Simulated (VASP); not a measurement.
A run of VASP 6.6.1 is set up as follows.

The input INCAR:

```
SYSTEM = Be3Te4
PREC = Accurate
ENCUT = 600
EDIFF = 1E-6
ISMEAR = 0
SIGMA = 0.2
LREAL = .FALSE.
LASPH = .TRUE.
NELM = 120
ALGO = Normal
ISIF = 2
LWAVE = .FALSE.
LCHARG = .FALSE.
GGA = PE
NBANDS = 24
GGA_COMPAT = .FALSE.
```

KPOINTS

```
regular mesh
0
G
  3 3 3
  0 0 0
```

POSCAR

```
Be3Te4
1.0
    5.2331415779      0.0000000000      0.0000000000
    0.0000000000      5.2331415779      0.0000000000
    0.0000000000      0.0000000000      6.4623088115
Be Te
3 4
Direct
    0.0000000000      0.0000000000      0.0000000000
    0.0000000000      0.0000000000      0.5000000000
    0.5000000000      0.5000000000      0.0000000000
    0.2451426593      0.2451426593      0.2395788234
    0.7548573407      0.7548573407      0.2395788234
    0.7548573407      0.2451426593      0.7604211766
    0.2451426593      0.7548573407      0.7604211766
```

Potentials or basis: VASP PAW PBE potentials, release 64 (Be, Te).

The run is started by

```bash
$ cat potpaw_PBE.64/Be/POTCAR potpaw_PBE.64/Te/POTCAR > POTCAR
$ mpirun -np 1 vasp_std > vasp.out
```

What does it give for the band gap on the k mesh?

Zero (bands 15 and 16 overlap by 1.10 eV).

Estimate the largest force.

0.033 eV/Å.

Estimate the pressure.

0.2 GPa.

Forces in eV/Å, atoms in the order of the input:
```
Be   0.000  0.000  0.000
Be   0.000  0.000  0.000
Be   0.000  0.000  0.000
Te   0.014  0.014  0.027
Te  -0.014 -0.014  0.027
Te  -0.014  0.014 -0.027
Te   0.014 -0.014 -0.027
```

Caveat: the k points lie up to 0.40 Å⁻¹ apart, too coarse for converged energies and pressures of a metal; spin-orbit coupling is left out, which moves the levels of the heavy elements.

Timing: the PBE single point behind this (7 atoms in its input) took 52 s of wall time on one MPI rank of Intel Xeon 8481C. The host was shared, so the time is rough.
